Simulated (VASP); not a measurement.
Runs of VASP 6.6.1 on SnO2. The structure is that of space group P4_2/mnm (No. 136), or close to it. The cells are those of the table. 

```tsv
cell	gap on the mesh (eV)	pressure (GPa)	largest force (eV/Å)
a = 4.760, b = 4.760, c = 3.329 Å, 6 atoms	(a)	(c)	0.17
a = 4.570, b = 4.570, c = 3.457 Å, 6 atoms	1.60	-0.2	0.47
a = 5.141, b = 5.141, c = 2.945 Å, 6 atoms	1.57	-3.4	0.21
a = 4.951, b = 4.951, c = 2.945 Å, 6 atoms	2.25	9.7	0.51
a = 4.951, b = 4.951, c = 3.073 Å, 6 atoms	(b)	-2.7	0.02
```

Alike in all rows: task single point; level r2SCAN; potentials or basis VASP PAW PBE potentials, release 64 (Sn_d, O); no spin polarisation; k mesh 6 × 6 × 8; cutoff (eV) 520; smearing gaussian 0.05 eV.

Problem. Estimate the missing entries.

Solution. (a) 1.21; (b) 1.64; (c) -8.0.

Caveats: the PAW data sets were made with another functional, which shifts forces and pressure a little; spin-orbit coupling is left out, which moves the levels of the heavy elements; the stress differs along the axes, from -14 to -5 GPa (at least some runs); the stress differs along the axes, from -16 to 8 GPa (at least some runs); the stress differs along the axes, from -15 to 20 GPa (at least some runs); the stress differs along the axes, from -2 to 33 GPa (at least some runs); the stress differs along the axes, from -9 to 9 GPa (at least some runs).

A k mesh can miss the band edges, and the runs leave out spin-orbit coupling on Sn.

Cost: 5 timed runs behind this (r2SCAN single point; inputs of 6 atoms) needed 6.2 to 6.8 min of wall time each (median 6.5 min), on one MPI rank of Intel Xeon 6975P-C (Granite Rapids). Launch command: `mpirun -np 1 vasp_std > vasp.out`. The hosts were shared, so the times are rough.
